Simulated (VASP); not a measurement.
# WSe2 in VASP: a series of runs

The runs below take WSe2 through single point, with PBEsol.

All numbers are computed with VASP 6.6.1; they aren't measurements. Logs are shortened: lines on timing, memory, paths and dates and some standing lists are left out, and cuts for length are marked.

## (1) The cell of the first run

The cell holds a slab with vacuum, 6 atoms: a = 3.271 Å, b = 3.271 Å, c = 23.983 Å, α = 90.00°, β = 90.00°, γ = 120.00°.

## (2) Single point, PBEsol

Input file INCAR:

```
SYSTEM = WSe2
PREC = Accurate
ENCUT = 520
EDIFF = 1E-6
ISMEAR = 0
SIGMA = 0.02
LREAL = .FALSE.
LASPH = .TRUE.
NELM = 80
ALGO = Normal
ISIF = 2
LWAVE = .FALSE.
LCHARG = .FALSE.
GGA = PS
NBANDS = 35
```

Input file KPOINTS:

```
Automatic mesh
0
G
  12 12 2
  0 0 0
```

Input file POSCAR:

```
WSe2
1.0
    3.2706140696      0.0000000000      0.0000000000
   -1.6353070348      2.8324348702      0.0000000000
    0.0000000000      0.0000000000     23.9834858084
W Se
2 4
Direct
    0.6666666667      0.3333333333      0.1376486612
    0.3333333333      0.6666666667      0.8623513388
    0.3333333333      0.6666666667      0.2073654559
    0.6666666667      0.3333333333      0.9321646883
    0.3333333333      0.6666666667      0.0678353117
    0.6666666667      0.3333333333      0.7926345441
```

Potentials or basis: VASP PAW PBE potentials, release 64 (W_sv, Se).

Command:

```console
cat potpaw_PBE.64/W_sv/POTCAR potpaw_PBE.64/Se/POTCAR > POTCAR
mpirun -np 1 vasp_std > vasp.out
```

OUTCAR:

```text
SYSTEM = WSe2
   PREC = Accurate
   ENCUT = 520
   EDIFF = 1E-6
   ISMEAR = 0
   LREAL = .FALSE.
   LASPH = .TRUE.
   NELM = 80
   ISIF = 2
   GGA = PS

 ion  position               nearest neighbor table
   1  0.667  0.333  0.138-   3 2.52   3 2.52   3 2.52   5 2.52   5 2.52   5 2.52
   2  0.333  0.667  0.862-   6 2.52   6 2.52   6 2.52   4 2.52   4 2.52   4 2.52
   3  0.333  0.667  0.207-   1 2.52   1 2.52   1 2.52
   4  0.667  0.333  0.932-   2 2.52   2 2.52   2 2.52
   5  0.333  0.667  0.068-   1 2.52   1 2.52   1 2.52
   6  0.667  0.333  0.793-   2 2.52   2 2.52   2 2.52

  LATTYP: Found a hexagonal cell.
 ALAT       =     3.2706140696
 C/A-ratio  =     7.3330222698

  Lattice vectors:

 A1 = (   3.2706140696,   0.0000000000,   0.0000000000)
 A2 = (  -1.6353070348,   2.8324348702,   0.0000000000)
 A3 = (   0.0000000000,   0.0000000000,  23.9834858084)

Analysis of symmetry for initial positions (statically):
=====================================================================
 Subroutine PRICEL returns:
 Original cell was already a primitive cell.

 Routine SETGRP: Setting up the symmetry group for a
 hexagonal supercell.

 Subroutine GETGRP returns: Found 12 space group operations
 (whereof 12 operations were pure point group operations)
 out of a pool of 24 trial point group operations.

The static configuration has the point symmetry D_3d.

Analysis of symmetry for dynamics (positions and initial velocities):
=====================================================================
 Subroutine PRICEL returns:
 Original cell was already a primitive cell.

 Routine SETGRP: Setting up the symmetry group for a
 hexagonal supercell.

 Subroutine GETGRP returns: Found 12 space group operations
 (whereof 12 operations were pure point group operations)
 out of a pool of 24 trial point group operations.

The dynamic configuration has the point symmetry D_3d.

 Subroutine INISYM returns: Found 12 space group operations
 (whereof 12 operations are pure point group operations),
 and found     1 'primitive' translations

----------------------------------------------------------------------------------------

                                     Primitive cell

  volume of cell :     222.1782

  direct lattice vectors                    reciprocal lattice vectors
     3.270614070  0.000000000  0.000000000     0.305752981  0.176526566  0.000000000
    -1.635307035  2.832434870  0.000000000     0.000000000  0.353053131  0.000000000
     0.000000000  0.000000000 23.983485808     0.000000000  0.000000000  0.041695357

  length of vectors
     3.270614070  3.270614070 23.983485808     0.353053131  0.353053131  0.041695357

  position of ions in fractional coordinates (direct lattice)
     0.666666667  0.333333333  0.137648661
     0.333333333  0.666666667  0.862351339
     0.333333333  0.666666667  0.207365456
     0.666666667  0.333333333  0.932164688
     0.333333333  0.666666667  0.067835312
     0.666666667  0.333333333  0.792634544

  ion indices of the primitive-cell ions
   primitive index   ion index
                 1           1
                 2           2
                 3           3
                 4           4
                 5           5
                 6           6

----------------------------------------------------------------------------------------

 KPOINTS: Automatic mesh

Automatic generation of k-mesh.
 Grid dimensions read from file:
 generate k-points for:   12   12    2

 Generating k-lattice:

  Cartesian coordinates                     Fractional coordinates (reciprocal lattice)
     0.025479415  0.014710547  0.000000000     0.083333333  0.000000000  0.000000000
     0.000000000  0.029421094  0.000000000     0.000000000  0.083333333  0.000000000
     0.000000000  0.000000000  0.020847678     0.000000000  0.000000000  0.500000000

  Length of vectors
     0.029421094  0.029421094  0.020847678

  Shift w.r.t. Gamma in fractional coordinates (k-lattice)
     0.000000000  0.000000000  0.000000000

 Subroutine IBZKPT returns following result:
 ===========================================

 Found     38 irreducible k-points:

 Following reciprocal coordinates:
            Coordinates               Weight
  0.000000  0.000000  0.000000      1.000000
  0.083333 -0.000000  0.000000      6.000000
  0.166667 -0.000000  0.000000      6.000000
  0.250000 -0.000000  0.000000      6.000000
  0.333333 -0.000000  0.000000      6.000000
  0.416667  0.000000  0.000000      6.000000
[... 16 lines left out ...]
  0.250000 -0.000000  0.500000      6.000000
  0.333333 -0.000000  0.500000      6.000000
 [... further k-points ...]
   k-points           NKPTS =     38   k-points in BZ     NKDIM =     38   number of bands    NBANDS=     35
   number of dos      NEDOS =    301   number of ions     NIONS =      6
   total plane-waves  NPLWV = 103680
   dimension x,y,z NGX =    24 NGY =   24 NGZ =  180
   dimension x,y,z NGXF=    48 NGYF=   48 NGZF=  360
   ions per type =               2   4
   NGX,Y,Z   is equivalent  to a cutoff of  12.20, 12.20, 12.48 a.u.
   NGXF,Y,Z  is equivalent  to a cutoff of  24.40, 24.40, 24.95 a.u.
 SYSTEM =  WSe2
   PREC   = accura    normal or accurate (medium, high low for compatibility)
   ISTART =      0    job   : 0-new  1-cont  2-samecut
   ICHARG =      2    charge: 1-file 2-atom 10-const
   ISPIN  =      1    spin polarized calculation?
   LNONCOLLINEAR =      F non collinear calculations
   LSORBIT =      F    spin-orbit coupling
   LASPH  =      T    aspherical Exc in radial PAW
   ENCUT  =  520.0 eV  38.22 Ry    6.18 a.u.   6.08  6.08 44.59*2*pi/ulx,y,z
   NELM   =     80;   NELMIN=  2; NELMDL= -5     # of ELM steps
   EDIFF  = 0.1E-05   stopping-criterion for ELM
   LREAL  =      F    real-space projection
   EDIFFG = 0.1E-04   stopping-criterion for IOM
   NSW    =      0    number of steps for IOM
   IBRION =     -1    ionic relax: 0-MD 1-quasi-New 2-CG
   NFREE  =      0    steps in history (QN), initial steepest desc. (CG)
   ISIF   =      2    stress and relaxation
   ISYM   =      2    0-nonsym 1-usesym 2-fastsym
   POTIM  = 0.5000    time-step for ionic-motion
   TEBEG  =    0.0;   TEEND  =   0.0 temperature during run
   PSTRESS=    0.0 pullay stress
   NELECT =      52.0000    total number of electrons
   NUPDOWN=      -1.0000    fix difference up-down
   EMIN   =  10.00;   EMAX   =-10.00  energy-range for DOS
   EFERMI =   0.00;   METHOD = LEGACY
   ISMEAR =     0;   SIGMA  =   0.02  broadening in eV -4-tet -1-fermi 0-gaus
   EFERMI_NEDOS =   21; number of points for ismear=-14 and -15
   IALGO  =     38    algorithm
   IMIX   =      4    mixing-type and parameters
     AMIX     =   0.40;   BMIX     =  1.00
     AMIX_MAG =   1.60;   BMIX_MAG =  1.00
  volume/ion in A,a.u.               =      37.03       249.89
  Fermi-wavevector in a.u.,A,eV,Ry     =   1.008886  1.906518 13.848703  1.017851
  Thomas-Fermi vector in A             =   2.141780
   LORBIT       =      0    0 simple, 1 ext, 2 COOP (PROOUT), +10 PAW based schemes
   GGA     = PS    functional components
   LHFCALC =     F    Hartree Fock is set to
   AEXX    =    0.0000 exact exchange contribution
   IVDW    =     0    specifies the selected vdW correction
   LEPSILON=     F    determine dielectric tensor
   LRPA    =     F    only Hartree local field effects (RPA)
 non-spin polarized calculation
 Gauss-broadening in eV      SIGMA  =   0.02
  energy-cutoff  :      520.00
  volume of cell :      222.18
 maximum number of plane-waves:      6060
   NGX = 13   NGY = 13   NGZ = 89

 number of electron      52.0000006 magnetization

 Free energy of the ion-electron system (eV)
  ---------------------------------------------------
  ext. energy  EPLUGINS =         0.00000000
  ---------------------------------------------------
  free energy    TOTEN  =       -46.51118719 eV

  energy without entropy =      -46.51118719  energy(sigma->0) =      -46.51118719

 E-fermi :   1.1000     XC(G=0):  -6.3560

 val. band max:        0.9005275653   @ k =   0.3333   0.3333   0.5000
 cond. band min:       2.3203870582   @ k =   0.1667   0.1667   0.0000
 fundamental gap:      1.4198594929
 Fermi energy:         1.0999536032

 k-point     1 :       0.0000    0.0000    0.0000
  band No.  band energies     occupation
      1     -73.0893      2.00000
      2     -73.0893      2.00000
      3     -37.3550      2.00000
      4     -37.3550      2.00000
      5     -37.2049      2.00000
      6     -37.2049      2.00000
[... 27 lines left out ...]
     34       4.1437      0.00000
     35       5.3238      0.00000

 k-point     2 :       0.0833   -0.0000    0.0000
  band No.  band energies     occupation
      1     -73.0886      2.00000
      2     -73.0886      2.00000
      3     -37.3517      2.00000
      4     -37.3517      2.00000
      5     -37.2219      2.00000
      6     -37.2219      2.00000
[... 27 lines left out ...]
     34       4.1219      0.00000
     35       5.6200      0.00000

 k-point     3 :       0.1667   -0.0000    0.0000
  band No.  band energies     occupation
      1     -73.0865      2.00000
      2     -73.0865      2.00000
      3     -37.3428      2.00000
      4     -37.3428      2.00000
      5     -37.2683      2.00000
      6     -37.2683      2.00000
[... 27 lines left out ...]
     34       4.5550      0.00000
     35       6.0544      0.00000

 k-point     4 :       0.2500   -0.0000    0.0000
  band No.  band energies     occupation
      1     -73.0837      2.00000
      2     -73.0836      2.00000
      3     -37.3309      2.00000
      4     -37.3309      2.00000
      5     -37.3306      2.00000
      6     -37.3306      2.00000
[... 27 lines left out ...]
     34       4.9880      0.00000
     35       6.6239      0.00000

 k-point     5 :       0.3333   -0.0000    0.0000
  band No.  band energies     occupation
      1     -73.0808      2.00000
      2     -73.0808      2.00000
      3     -37.3928      2.00000
      4     -37.3928      2.00000
      5     -37.3184      2.00000
      6     -37.3184      2.00000
[... 638 lines left out ...]
 k-point    22 :       0.1667   -0.0000    0.5000
  band No.  band energies     occupation
      1     -73.0865      2.00000
      2     -73.0865      2.00000
      3     -37.3428      2.00000
      4     -37.3428      2.00000
      5     -37.2683      2.00000
      6     -37.2683      2.00000
[... 27 lines left out ...]
     34       4.5550      0.00000
     35       6.0658      0.00000

 k-point    23 :       0.2500   -0.0000    0.5000
  band No.  band energies     occupation
      1     -73.0837      2.00000
      2     -73.0837      2.00000
      3     -37.3309      2.00000
      4     -37.3309      2.00000
      5     -37.3306      2.00000
      6     -37.3306      2.00000
[... 27 lines left out ...]
     34       4.9880      0.00000
     35       6.6399      0.00000

 k-point    24 :       0.3333   -0.0000    0.5000
  band No.  band energies     occupation
      1     -73.0808      2.00000
      2     -73.0808      2.00000
      3     -37.3928      2.00000
      4     -37.3928      2.00000
      5     -37.3184      2.00000
      6     -37.3184      2.00000
[... 27 lines left out ...]
     34       5.2886      0.00000
     35       6.7169      0.00000

 [... further k-points ...]
[... 5 lines left out ...]
  --------------------------------------------------------------------------------------
  -------------------------------------------------------------------------------------
  Total        0.2979097      0.2979097      0.4262702      0.0000000      0.0000000      0.0000000
  in kB        2.1482938      2.1482938      3.0739302      0.0000000      0.0000000      0.0000000
  external PRESSURE =       2.4568393 kB  Pullay stress =       0.0000000 kB

 VOLUME and BASIS-vectors are now :
 -----------------------------------------------------------------------------
  energy-cutoff  :      520.00
  volume of cell :      222.18
      direct lattice vectors                 reciprocal lattice vectors
     3.270614070  0.000000000  0.000000000     0.305752981  0.176526566  0.000000000
    -1.635307035  2.832434870  0.000000000     0.000000000  0.353053131  0.000000000
     0.000000000  0.000000000 23.983485808     0.000000000  0.000000000  0.041695357

 POSITION                                       TOTAL-FORCE (eV/Angst)
 -----------------------------------------------------------------------------------
      1.63531      0.94414      3.30129         0.000000     -0.000000      0.000545
     -0.00000      1.88829     20.68219        -0.000000      0.000000     -0.000545
     -0.00000      1.88829      4.97335        -0.000000     -0.000000      0.066022
      1.63531      0.94414     22.35656        -0.000000      0.000000      0.065727
     -0.00000      1.88829      1.62693        -0.000000     -0.000000     -0.065727
      1.63531      0.94414     19.01014        -0.000000      0.000000     -0.066022
 -----------------------------------------------------------------------------------
    total drift:                                0.000000      0.000000     -0.000000

  FREE ENERGIE OF THE ION-ELECTRON SYSTEM (eV)
  ---------------------------------------------------
  free  energy   TOTEN  =       -46.5111871931 eV

  energy  without entropy=      -46.5111871931  energy(sigma->0) =      -46.51118719
```

Run time: 4.2 min. Hardware: 1 thread of Intel Xeon Platinum 8488C (Sapphire Rapids), shared host; peak memory 0.47 GiB.

What came out:

| Property | Result |
| --- | --- |
| Free energy | -46.5112 eV |
| Largest force | 0.066 eV/Å |
| Band gap on the k mesh | 1.42 eV (least direct gap 1.64 eV) |

Forces in eV/Å, atoms in the order of the input:
```
W    0.000  0.000  0.001
W    0.000  0.000 -0.001
Se   0.000  0.000  0.066
Se   0.000  0.000  0.066
Se   0.000  0.000 -0.066
Se   0.000  0.000 -0.066
```

Caveat: there is no dipole correction, which matters where the two faces differ; the PAW data sets were made with another functional, which shifts forces and pressure a little; spin-orbit coupling is left out, which moves the levels of the heavy elements.

## (3) Single point, PBEsol

Input file INCAR:

```
SYSTEM = WSe2
  ALGO = Normal
  EDIFF = 1E-6
  ENCUT = 520
  GGA = PS
  ISIF = 2
  ISMEAR = 0
  LASPH = .TRUE.
  LCHARG = .FALSE.
  LREAL = .FALSE.
  LWAVE = .FALSE.
  NBANDS = 35
  NELM = 80
  PREC = Accurate
  SIGMA = 0.01
```

Input file KPOINTS:

```
k-points
0
G
  12 12 2
  0 0 0
```

Input file POSCAR:

```
WSe2
1.0
    3.2706817664      0.0000000000      0.0000000000
   -1.6353408832      2.8324934974      0.0000000000
    0.0000000000      0.0000000000     23.9843641819
W Se
2 4
Direct
    0.6666666667      0.3333333333      0.1376707446
    0.3333333333      0.6666666667      0.8623292554
    0.3333333333      0.6666666667      0.2073949213
    0.6666666667      0.3333333333      0.9321511489
    0.3333333333      0.6666666667      0.0678488511
    0.6666666667      0.3333333333      0.7926050787
```

Potentials or basis: VASP PAW PBE potentials, release 64 (W_sv, Se).

Command:

```console
cat potpaw_PBE.64/W_sv/POTCAR potpaw_PBE.64/Se/POTCAR > POTCAR
mpirun -np 1 vasp_std > vasp.out
```

Run time: 4.8 min. Hardware: 1 thread of Intel Xeon Platinum 8488C (Sapphire Rapids), shared host; peak memory 0.46 GiB.

The run converged. Its results:

```
Free energy            : -46.5113 eV
Largest force          : 0.061 eV/Å
Band gap on the k mesh : 1.42 eV (least direct gap 1.64 eV)
```

Forces in eV/Å, atoms in the order of the input:
```
W    0.000  0.000  0.000
W    0.000  0.000  0.000
Se   0.000  0.000  0.061
Se   0.000  0.000  0.061
Se   0.000  0.000 -0.061
Se   0.000  0.000 -0.061
```

Levels at points of the mesh, in eV from the valence-band top:
```csv
k point,band 24,band 25,band 26,band 27,band 28,band 29
"(0.00, 0.00, 0.00)",-1.21,-0.63,-0.01,2.99,2.99,3.02
"(0.50, 0.00, 0.00)",-1.06,-0.95,-0.85,2.47,2.49,2.71
"(0.00, 0.00, 0.50)",-1.21,-0.63,-0.01,2.99,2.99,3.02
"(0.50, 0.00, 0.50)",-1.06,-0.95,-0.85,2.47,2.49,2.71
```

Caveat: there is no dipole correction, which matters where the two faces differ; the PAW data sets were made with another functional, which shifts forces and pressure a little; spin-orbit coupling is left out, which moves the levels of the heavy elements.
